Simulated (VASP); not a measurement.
HC16 (a cell with a defect): single point with LDA

System: HC16 (a cell with a defect).

```xyz
17
Lattice="0.0000 3.5700 3.5700 3.5700 0.0000 3.5700 3.5700 3.5700 0.0000" Properties=species:S:1:pos:R:3 pbc="T T T"
C     0.0238    0.0610    0.0307
C     0.9219    0.9508    0.9084
C     1.8121    1.8276    0.0051
C     2.7015    2.7223    0.8886
C     1.8061    0.0322    1.7871
C     2.7575    0.8561    2.6304
C     3.6359    1.8226    1.7555
C     4.4934    2.7103    2.6817
C     0.0180    1.8300    1.8015
C     0.8755    2.7562    2.6892
C     1.8099    3.6232    1.7895
C     2.6994    4.5066    2.6842
C     1.7538    1.8814    3.6555
C     2.7053    2.7247    4.4795
C     3.5895    3.6034    3.5611
C     4.4877    4.4810    4.4507
H     2.2564    1.9464    2.5657
```

- Program: VASP 6.6.1
- Task: single point
- Functional: LDA
- Potentials or basis: VASP PAW LDA potentials, release 64 (C, H)
- Cutoff: 520 eV
- k mesh: 3 × 3 × 3
- Occupations: fermi-dirac, width 0.02 eV
- Spin: no spin polarisation
- Dipole correction: no
- Charge: 1
- Further INCAR settings: LREAL = Auto; ALGO = Normal; EDIFF = 1e-07; NBANDS = 46; NELECT = 64.0

```
Largest force : 0.076 eV/Å
```

Forces in eV/Å, atoms in the order of the input:
```
C   -0.004  0.008  0.023
C   -0.002  0.002  0.008
C    0.000  0.001  0.000
C   -0.006  0.004  0.011
C   -0.015  0.002  0.001
C    0.014 -0.040  0.007
C   -0.011  0.018 -0.004
C    0.000  0.005  0.007
C    0.002 -0.005 -0.004
C    0.005  0.001 -0.016
C    0.004 -0.005 -0.006
C    0.003 -0.001  0.000
C   -0.014 -0.006  0.038
C    0.019 -0.004  0.002
C    0.005 -0.009 -0.009
C    0.001 -0.026 -0.005
H   -0.001  0.053 -0.054
```

Levels at points of the mesh, in eV from the Fermi level:
```
           k point  band 29  band 30  band 31  band 32  band 33  band 34  band 35  band 36
(0.00, 0.00, 0.00)    -3.07    -0.75    -0.60    -0.47     2.37     2.62     3.79     3.95
```

Wall time 57 s on 1 thread of AMD EPYC 9R45 96-Core Processor (Zen 5), with other jobs on the host, peak memory 0.17 GiB.

Caveat: the k points lie up to 0.51 Å⁻¹ apart; the cell carries a net charge on a neutralising background, which shifts energy and pressure; the cell is charged against a uniform background, so pressure and absolute levels hang on convention.
